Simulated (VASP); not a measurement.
Write the native input for VASP 6.6.1 that does the following.

```yaml
Task: single point
Functional: PBEsol
Potentials_or_basis: VASP PAW PBE potentials, release 64 (Cs_sv, Sn_d, Br)
Cutoff: 500 eV
k_mesh: 5 × 5 × 5
Occupations: fermi-dirac, width 0.05 eV
Spin: no spin polarisation
Dipole_correction: no
Further_INCAR_settings: ALGO = Normal; EDIFF = 1e-06; NBANDS = 30
```

The structure of CsSnBr3 lies in POSCAR:

```
CsSnBr3
1.0
    5.8776756483      0.0000000000      0.0000000000
    0.0000000000      5.8776756483      0.0000000000
    0.0000000000      0.0000000000      5.8776756483
Cs Sn Br
1 1 3
Direct
    0.0000000000      0.0000000000      0.0000000000
    0.5000000000      0.5000000000      0.5000000000
    0.0000000000      0.5000000000      0.5000000000
    0.5000000000      0.5000000000      0.0000000000
    0.5000000000      0.0000000000      0.5000000000
```

The input as run:

INCAR

```
SYSTEM = CsSnBr3
PREC = Accurate
ENCUT = 500
EDIFF = 1E-6
ISMEAR = -1
SIGMA = 0.05
LREAL = .False.
LASPH = .True.
NELM = 120
ALGO = Normal
ISIF = 2
LWAVE = .False.
LCHARG = .True.
GGA = PS
LELF = .True.
LVHAR = .True.
NBANDS = 30
GGA_COMPAT = .False.
```

KPOINTS

```
regular mesh
0
Gamma
  5 5 5
  0 0 0
```

Potentials or basis: VASP PAW PBE potentials, release 64 (Cs_sv, Sn_d, Br).

The run is started by

```bash
$ cat potpaw_PBE.64/Cs_sv/POTCAR potpaw_PBE.64/Sn_d/POTCAR potpaw_PBE.64/Br/POTCAR > POTCAR
$ mpirun -np 1 vasp_std > vasp.out
```

Results of the run:

```json
{
 "Pressure": "-1.2 GPa",
 "Band gap on the k mesh": "1.86 eV"
}
```

Caveat: the PAW data sets were made with another functional, which shifts forces and pressure a little; spin-orbit coupling is left out, which moves the levels of the heavy elements; an odd mesh through Γ misses points on the zone boundary, where band edges can lie.

It took 90 s on 1 thread of Intel Xeon 8259CL, on a shared host, peak memory 0.34 GiB.
